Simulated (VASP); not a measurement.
# Cr (Im-3m) in VASP: further runs

Runs on Cr. Level: PBE. Tasks: single point.

Program: VASP 6.6.1. These are calculated values, not measurements. Logs are shortened: lines on timing, memory, paths and dates and some standing lists are left out, and cuts for length are marked.

### 1 The cell of the first run

It takes space group Im-3m (No. 229, cubic). Conventional cell: a = 2.884 Å, b = 2.884 Å, c = 2.884 Å, α = 90.00°, β = 90.00°, γ = 90.00°. Within 3.3 Å of Cr (site symmetry m-3m) lie 14 Cr at 2.50 to 2.88 Å.

### 2 Single point, PBE

Contents of INCAR:

```
SYSTEM = Cr
PREC = Accurate ; ENCUT = 500
EDIFF = 1E-6 ; ISMEAR = 0
SIGMA = 0.05 ; LREAL = .FALSE.
LASPH = .TRUE. ; NELM = 120
ALGO = Normal ; ISIF = 2
LWAVE = .FALSE. ; LCHARG = .FALSE.
GGA = PE ; NBANDS = 19
ISYM = 0 ; GGA_COMPAT = .FALSE.
```

Contents of KPOINTS:

```
Automatic mesh
0
G
  11 13 7
  0 0 0
```

Contents of POSCAR:

```
Cr
1.0
    0.0000000000     -2.8839000000      0.0000000000
   -1.4419500000      1.4419500000     -1.4419500000
    2.8839000000      0.0000000000     -2.8839000000
Cr
2
Direct
    0.0000000000      0.0000000000      0.0000000000
    0.5000000000      0.0000000000      0.5000000000
```

Potentials or basis: VASP PAW PBE potentials, release 64 (Cr_pv).

The run is started by

```sh
> cat potpaw_PBE.64/Cr_pv/POTCAR > POTCAR
> mpirun -np 1 vasp_std > vasp.out
```

OUTCAR:

```text
SYSTEM = Cr
   PREC = Accurate
   ENCUT = 500
   EDIFF = 1E-6
   ISMEAR = 0
   LREAL = .FALSE.
   LASPH = .TRUE.
   NELM = 120
   ISIF = 2
   GGA = PE
   ISYM = 0

 ion  position               nearest neighbor table
   1  0.000  0.000  0.000-   2 2.50   2 2.50   2 2.50   2 2.50   2 2.88   2 2.88   2 2.88   2 2.88

   2  0.500  0.000  0.500-   1 2.50   1 2.50   1 2.50   1 2.50   1 2.88   1 2.88   1 2.88   1 2.88

IMPORTANT INFORMATION: All symmetrisations will be switched off!
NOSYMM: (Re-)initialisation of all symmetry stuff for point group C_1.

----------------------------------------------------------------------------------------

                                     Primitive cell

  volume of cell :      23.9850

  direct lattice vectors                    reciprocal lattice vectors
     0.000000000 -2.883900000  0.000000000    -0.173376331 -0.346752661 -0.173376331
    -1.441950000  1.441950000 -1.441950000    -0.346752661  0.000000000 -0.346752661
     2.883900000  0.000000000 -2.883900000     0.173376331  0.000000000 -0.173376331

  length of vectors
     2.883900000  2.497530662  4.078450493     0.424683544  0.490382316  0.245191158

  position of ions in fractional coordinates (direct lattice)
     0.000000000  0.000000000  0.000000000
     0.500000000  0.000000000  0.500000000

  ion indices of the primitive-cell ions
   primitive index   ion index
                 1           1
                 2           2

----------------------------------------------------------------------------------------

 KPOINTS: Automatic mesh

Automatic generation of k-mesh.
 Grid dimensions read from file:
 generate k-points for:   11   13    7

 Generating k-lattice:

  Cartesian coordinates                     Fractional coordinates (reciprocal lattice)
    -0.015761485 -0.031522969 -0.015761485     0.090909091  0.000000000  0.000000000
    -0.026673282  0.000000000 -0.026673282     0.000000000  0.076923077  0.000000000
     0.024768047  0.000000000 -0.024768047     0.000000000  0.000000000  0.142857143

  Length of vectors
     0.038607595  0.037721717  0.035027308

  Shift w.r.t. Gamma in fractional coordinates (k-lattice)
     0.000000000  0.000000000  0.000000000

 -----------------------------------------------------------------------------
|                                                                             |
|           W    W    AA    RRRRR   N    N  II  N    N   GGGG   !!!           |
|           W    W   A  A   R    R  NN   N  II  NN   N  G    G  !!!           |
|           W    W  A    A  R    R  N N  N  II  N N  N  G       !!!           |
|           W WW W  AAAAAA  RRRRR   N  N N  II  N  N N  G  GGG   !            |
[... 63 lines left out ...]
   LASPH  =      T    aspherical Exc in radial PAW
   ENCUT  =  500.0 eV  36.75 Ry    6.06 a.u.   5.26  4.55  7.44*2*pi/ulx,y,z
   NELM   =    120;   NELMIN=  2; NELMDL= -5     # of ELM steps
   EDIFF  = 0.1E-05   stopping-criterion for ELM
   LREAL  =      F    real-space projection
   EDIFFG = 0.1E-04   stopping-criterion for IOM
   NSW    =      0    number of steps for IOM
   IBRION =     -1    ionic relax: 0-MD 1-quasi-New 2-CG
   NFREE  =      0    steps in history (QN), initial steepest desc. (CG)
   ISIF   =      2    stress and relaxation
   ISYM   =      0    0-nonsym 1-usesym 2-fastsym
   POTIM  = 0.5000    time-step for ionic-motion
   TEBEG  =    0.0;   TEEND  =   0.0 temperature during run
   PSTRESS=    0.0 pullay stress
   NELECT =      24.0000    total number of electrons
   NUPDOWN=      -1.0000    fix difference up-down
   EMIN   =  10.00;   EMAX   =-10.00  energy-range for DOS
   EFERMI =   0.00;   METHOD = LEGACY
   ISMEAR =     0;   SIGMA  =   0.05  broadening in eV -4-tet -1-fermi 0-gaus
   EFERMI_NEDOS =   21; number of points for ismear=-14 and -15
   IALGO  =     38    algorithm
   IMIX   =      4    mixing-type and parameters
     AMIX     =   0.40;   BMIX     =  1.00
     AMIX_MAG =   1.60;   BMIX_MAG =  1.00
  volume/ion in A,a.u.               =      11.99        80.93
  Fermi-wavevector in a.u.,A,eV,Ry     =   1.637439  3.094310 36.480015  2.681205
  Thomas-Fermi vector in A             =   2.728578
   LORBIT       =      0    0 simple, 1 ext, 2 COOP (PROOUT), +10 PAW based schemes
   GGA     = PE    functional components
   LHFCALC =     F    Hartree Fock is set to
   AEXX    =    0.0000 exact exchange contribution
   IVDW    =     0    specifies the selected vdW correction
   LEPSILON=     F    determine dielectric tensor
   LRPA    =     F    only Hartree local field effects (RPA)
 non-spin polarized calculation
 Gauss-broadening in eV      SIGMA  =   0.05
  energy-cutoff  :      500.00
  volume of cell :       23.99
 maximum number of plane-waves:       633
 NGX is ok and might be reduce to    24
   NGX = 11   NGY =  9   NGZ = 15

 number of electron      23.9999981 magnetization

 Free energy of the ion-electron system (eV)
  ---------------------------------------------------
  ext. energy  EPLUGINS =         0.00000000
  ---------------------------------------------------
  free energy    TOTEN  =       -19.00916611 eV

  energy without entropy =      -19.00789923  energy(sigma->0) =      -19.00853267

 E-fermi :  10.4177     XC(G=0): -13.4589

 val. band max:       10.3874707949   @ k =   0.0909  -0.3077   0.4286
 cond. band min:      10.4211511238   @ k =   0.0000   0.1538   0.4286
 fundamental gap:      0.0336803289
 Fermi energy:        10.4176928379

 k-point     1 :       0.0000    0.0000    0.0000
  band No.  band energies     occupation
      1     -33.1541      2.00000
      2     -32.6020      2.00000
      3     -32.3498      2.00000
      4     -32.3456      2.00000
      5     -32.3440      2.00000
      6     -32.3427      2.00000
[... 505 lines left out ...]
      6     -32.5148      2.00000
[... 11 lines left out ...]
     18      17.5049      0.00000
     19      17.5123      0.00000

 [... further k-points ...]
[... 5 lines left out ...]
  --------------------------------------------------------------------------------------
  -------------------------------------------------------------------------------------
  Total       -1.4052659     -1.4487851     -1.4052676     -0.0137908     -0.0137846      0.0133937
  in kB      -93.8703604    -96.7774040    -93.8704781     -0.9212120     -0.9207982      0.8946858
  external PRESSURE =     -94.8394142 kB  Pullay stress =       0.0000000 kB

 VOLUME and BASIS-vectors are now :
 -----------------------------------------------------------------------------
  energy-cutoff  :      500.00
  volume of cell :       23.99
      direct lattice vectors                 reciprocal lattice vectors
     0.000000000 -2.883900000  0.000000000    -0.173376331 -0.346752661 -0.173376331
    -1.441950000  1.441950000 -1.441950000    -0.346752661  0.000000000 -0.346752661
     2.883900000  0.000000000 -2.883900000     0.173376331  0.000000000 -0.173376331

 POSITION                                       TOTAL-FORCE (eV/Angst)
 -----------------------------------------------------------------------------------
      0.00000      0.00000      0.00000         0.000000      0.000000     -0.000002
      1.44195     -1.44195     -1.44195        -0.000000     -0.000000      0.000002
 -----------------------------------------------------------------------------------
    total drift:                                0.000001     -0.000000     -0.000001

  FREE ENERGIE OF THE ION-ELECTRON SYSTEM (eV)
  ---------------------------------------------------
  free  energy   TOTEN  =       -19.0091661065 eV

  energy  without entropy=      -19.0078992303  energy(sigma->0) =      -19.00853267
```

OSZICAR:

```text
N       E                     dE             d eps       ncg     rms          rms(c)
DAV:   1     0.234536456009E+03    0.23454E+03   -0.13627E+04 19062   0.150E+03
DAV:   2    -0.143793132445E+02   -0.24892E+03   -0.24342E+03 19273   0.431E+02
DAV:   3    -0.223422836996E+02   -0.79630E+01   -0.78440E+01 20125   0.918E+01
DAV:   4    -0.224680464921E+02   -0.12576E+00   -0.12558E+00 25561   0.105E+01
DAV:   5    -0.224703415510E+02   -0.22951E-02   -0.22916E-02 21283   0.131E+00    0.176E+01
DAV:   6    -0.190364793537E+02    0.34339E+01   -0.15754E+01 19734   0.457E+01    0.290E+00
DAV:   7    -0.190289253133E+02    0.75540E-02   -0.37634E-01 20940   0.496E+00    0.167E+00
DAV:   8    -0.190096273945E+02    0.19298E-01   -0.19950E-02 23986   0.177E+00    0.206E-01
DAV:   9    -0.190093673057E+02    0.26009E-03   -0.47498E-03 21137   0.776E-01    0.175E-01
DAV:  10    -0.190092295831E+02    0.13772E-03   -0.17203E-03 25302   0.506E-01    0.894E-02
DAV:  11    -0.190091657734E+02    0.63810E-04   -0.13297E-04 20888   0.125E-01    0.382E-02
DAV:  12    -0.190091645128E+02    0.12606E-05   -0.62675E-06 22973   0.256E-02    0.351E-03
DAV:  13    -0.190091658104E+02   -0.12975E-05   -0.18602E-07 12463   0.448E-03    0.808E-04
DAV:  14    -0.190091661065E+02   -0.29618E-06   -0.27963E-08 12429   0.131E-03
   1 F= -.19009166E+02 E0= -.19008533E+02  d E =-.126688E-02
```

stdout:

```text
POSCAR found type information on POSCAR Cr
 POSCAR found :  1 types and       2 ions
 scaLAPACK will be used
 LDA part: xc-table for (Slater+PW92), standard interpolation
 -----------------------------------------------------------------------------
|                                                                             |
|           W    W    AA    RRRRR   N    N  II  N    N   GGGG   !!!           |
|           W    W   A  A   R    R  NN   N  II  NN   N  G    G  !!!           |
|           W    W  A    A  R    R  N N  N  II  N N  N  G       !!!           |
|           W WW W  AAAAAA  RRRRR   N  N N  II  N  N N  G  GGG   !            |
|           WW  WW  A    A  R   R   N   NN  II  N   NN  G    G                |
|           W    W  A    A  R    R  N    N  II  N    N   GGGG   !!!           |
|                                                                             |
|     Your reciprocal lattice and k-lattice belong to different lattice       |
|     classes:                                                                |
|                                                                             |
|        The reciprocal lattice is base centered orthorhombic,                |
|        whereas your k-lattice is simple monoclinic.                         |
|                                                                             |
|     Results are often still useful ...                                      |
|                                                                             |
 -----------------------------------------------------------------------------

 POSCAR, INCAR and KPOINTS ok, starting setup
 FFT: planning ... GRIDC
 FFT: planning ... GRID_SOFT
 FFT: planning ... GRID
 WAVECAR not read
 entering main loop
```

It took 4.6 min on 1 thread of Oxide Virtual Turin-like, shared host; peak memory 0.25 GiB.

What came out:

* Free energy: -19.0092 eV
* Pressure: -9.5 GPa
* Band gap on the k mesh: zero (bands 12 and 13 overlap by 1.72 eV)

Levels at points of the mesh, in eV from the Fermi level:
```tsv
k point	band 8	band 9	band 10	band 11	band 12	band 13	band 14	band 15	band 16	band 17
(0.00, 0.00, 0.00)	-4.22	-2.31	-0.85	-0.85	-0.85	1.06	1.10	1.11	1.11	1.42
```

Caveat: the cell stands under tension; the run has no spin polarisation.

### 3 Single point, PBE, collinear spin, zero start

Contents of INCAR:

```
SYSTEM = Cr
PREC = Accurate
ENCUT = 500
EDIFF = 1E-6
ISMEAR = 0
SIGMA = 0.05
LREAL = .FALSE.
LASPH = .TRUE.
NELM = 200
ALGO = Normal
ISIF = 2
LWAVE = .FALSE.
LCHARG = .TRUE.
ISPIN = 2
MAGMOM = 0 0
LORBIT = 11
LMAXMIX = 4
GGA = PE
LELF = .TRUE.
LVHAR = .TRUE.
ISYM = 0
NBANDS = 23
GGA_COMPAT = .FALSE.
```

KPOINTS is that of step 2.

POSCAR is that of step 2.

Potentials or basis: VASP PAW PBE potentials, release 64 (Cr_pv).

The run is started by

```sh
> cat potpaw_PBE.64/Cr_pv/POTCAR > POTCAR
> mpirun -np 1 vasp_std > vasp.out
```

OUTCAR:

```text
SYSTEM = Cr
   PREC = Accurate
   ENCUT = 500
   EDIFF = 1E-6
   ISMEAR = 0
   LREAL = .FALSE.
   LASPH = .TRUE.
   NELM = 200
   ISIF = 2
   ISPIN = 2
   LORBIT = 11
   GGA = PE
   ISYM = 0

 ion  position               nearest neighbor table
   1  0.000  0.000  0.000-   2 2.50   2 2.50   2 2.50   2 2.50   2 2.88   2 2.88   2 2.88   2 2.88

   2  0.500  0.000  0.500-   1 2.50   1 2.50   1 2.50   1 2.50   1 2.88   1 2.88   1 2.88   1 2.88

IMPORTANT INFORMATION: All symmetrisations will be switched off!
NOSYMM: (Re-)initialisation of all symmetry stuff for point group C_1.

----------------------------------------------------------------------------------------

                                     Primitive cell

[... 1438 lines left out ...]
  energy-cutoff  :      500.00
  volume of cell :       23.99
      direct lattice vectors                 reciprocal lattice vectors
     0.000000000 -2.883900000  0.000000000    -0.173376331 -0.346752661 -0.173376331
    -1.441950000  1.441950000 -1.441950000    -0.346752661  0.000000000 -0.346752661
     2.883900000  0.000000000 -2.883900000     0.173376331  0.000000000 -0.173376331

 POSITION                                       TOTAL-FORCE (eV/Angst)
 -----------------------------------------------------------------------------------
      0.00000      0.00000      0.00000        -0.000000      0.000000      0.000000
      1.44195     -1.44195     -1.44195         0.000000     -0.000000     -0.000000
 -----------------------------------------------------------------------------------
    total drift:                                0.000002     -0.000001      0.000003

  FREE ENERGIE OF THE ION-ELECTRON SYSTEM (eV)
  ---------------------------------------------------
  free  energy   TOTEN  =       -19.0091659763 eV

  energy  without entropy=      -19.0078990542  energy(sigma->0) =      -19.00853252

 total charge

# of ion       s       p       d       tot
------------------------------------------
    1        0.427   6.385   4.165  10.977
    2        0.427   6.385   4.165  10.977
--------------------------------------------------
tot          0.854  12.769   8.331  21.954

 magnetization (x)

# of ion       s       p       d       tot
------------------------------------------
    1        0.000   0.000   0.000   0.000
    2        0.000  -0.000   0.000   0.000
--------------------------------------------------
tot          0.000  -0.000   0.000   0.000
```

stdout:

```text
POSCAR found type information on POSCAR Cr
 POSCAR found :  1 types and       2 ions
 scaLAPACK will be used
 LDA part: xc-table for (Slater+PW92), standard interpolation
 -----------------------------------------------------------------------------
|                                                                             |
|           W    W    AA    RRRRR   N    N  II  N    N   GGGG   !!!           |
|           W    W   A  A   R    R  NN   N  II  NN   N  G    G  !!!           |
|           W    W  A    A  R    R  N N  N  II  N N  N  G       !!!           |
|           W WW W  AAAAAA  RRRRR   N  N N  II  N  N N  G  GGG   !            |
|           WW  WW  A    A  R   R   N   NN  II  N   NN  G    G                |
|           W    W  A    A  R    R  N    N  II  N    N   GGGG   !!!           |
|                                                                             |
|     Your reciprocal lattice and k-lattice belong to different lattice       |
|     classes:                                                                |
|                                                                             |
|        The reciprocal lattice is base centered orthorhombic,                |
|        whereas your k-lattice is simple monoclinic.                         |
|                                                                             |
|     Results are often still useful ...                                      |
|                                                                             |
 -----------------------------------------------------------------------------

 POSCAR, INCAR and KPOINTS ok, starting setup
 FFT: planning ... GRIDC
 FFT: planning ... GRID_SOFT
 FFT: planning ... GRID
 WAVECAR not read
 entering main loop
```

Run time: 10 min. Hardware: 1 thread of Oxide Virtual Turin-like, shared host; peak memory 0.39 GiB.

What came out:

```
Free energy                                           : -19.0092 eV
Pressure                                              : -9.5 GPa
Band gap on the k mesh                                : zero (filled and empty bands overlap)
Net moment                                            : 0.00 μB per cell
Valence electrons inside the program's atomic spheres : Cr 10.98
```

Caveat: the cell stands under tension; an empty level that is flat over the whole mesh can mark a ghost state of the potentials, or a narrow d or f band; no moment was typed at the start, so none could form.

The gap in the log of VASP goes by the Fermi energy; the results here count the filled bands.